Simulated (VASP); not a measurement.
A run of VASP 6.6.1 is set up as follows.

INCAR

```
PREC = Accurate ; ENCUT = 520
EDIFF = 1E-6 ; ISMEAR = 0
SIGMA = 0.15 ; LREAL = F
LASPH = T ; NELM = 60
ALGO = Fast ; ISIF = 2
LWAVE = F ; LCHARG = T
GGA = PS ; LELF = T
LVHAR = T ; NBANDS = 12
```

The input KPOINTS:

```
Automatic mesh
0
Gamma
  30 30 30
```

The input POSCAR:

```
Cu
1.0
   -1.4858919456      1.4450917296      1.4033599510
    1.4042915136     -1.4450917296      1.3166544472
    1.4858919456      1.4450917296     -1.4033599510
Cu
1
Direct
    0.0000000000      0.0000000000      0.0000000000
```

Potentials or basis: VASP PAW PBE potentials, release 64 (Cu).

The run is started by

```console
$ cat potpaw_PBE.64/Cu/POTCAR > POTCAR
$ mpirun -np 1 vasp_std > vasp.out
```

Q: Estimate the pressure.

A: 1.5 GPa.

Q: Estimate the band gap on the k mesh.

A: Zero (an odd number of electrons rules out a gap without spin polarisation).

Stress tensor (GPa, compression positive):
```
1.29 0.00 6.29
0.00 1.88 0.00
6.29 0.00 1.23
```

Caveat: the cell differs from its parent crystal (strain -0.0600 x Voigt [0, 0, 0, 0, 1, 0]); the PAW data sets were made with another functional, which shifts forces and pressure a little.

Cost: the PBEsol single point behind this took 9.7 min of wall time on one MPI rank of Intel Xeon Platinum 8488C (Sapphire Rapids). The host was shared, so the time is rough.
